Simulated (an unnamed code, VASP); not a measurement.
**SiC in VASP and in the unnamed code**

```
C Si
1.0
     3.12300    0.00000    0.00000
    -1.56150    2.70460    0.00000
     0.00000    0.00000   28.00000
C Si
1 1
Direct
  0.33333 0.66667 0.50766
  0.66667 0.33333 0.49234
```

Alike in both runs: task single point; functional r2SCAN; k mesh 9 × 9 × 1; occupations gaussian, width 0.02 eV; no spin polarisation.

|  | VASP | unnamed code |
| --- | --- | --- |
| version | VASP 6.6.1 | unnamed code |
| potentials or method | VASP PAW PBE potentials, release 64 (C, Si), cutoff 580 eV | scalar-relativistic, plane waves, PAW |
| valence electrons in the cell | 8 | 8 |

|  | VASP | unnamed code | unnamed code less VASP |
| --- | --- | --- | --- |
| gap on the k mesh at the Fermi level (eV) | 1.86 | 1.87 | +0.014 |
| least direct gap on the mesh (eV) | 1.86 | 1.87 | +0.014 |
| rms of the force components (eV/Å) | 1.579 | 1.570 | -0.0089 |

VASP's potentials were made for PBE, not for r2SCAN. Atom by atom the forces differ by 0.009 eV/Å (rms over components).

Cost of the runs:

|  | VASP | unnamed code |
| --- | --- | --- |
| wall time | not given | 11 s |
| run on | 1 core | 1 thread |
| processor | Intel Xeon 6975P-C (Granite Rapids) | Arm Neoverse V1 |
| launch command | `mpirun -np 1 vasp_std > vasp.out` | `dft run input.yaml --threads 1 --pin off --max-ram 3072MiB --backend cpu --events-out ev --progress --plain --runs-dir out` |

Each time is that of a single run on a shared host, so it is rough. A time includes anything else that the run computed. The unnamed code was a development build.
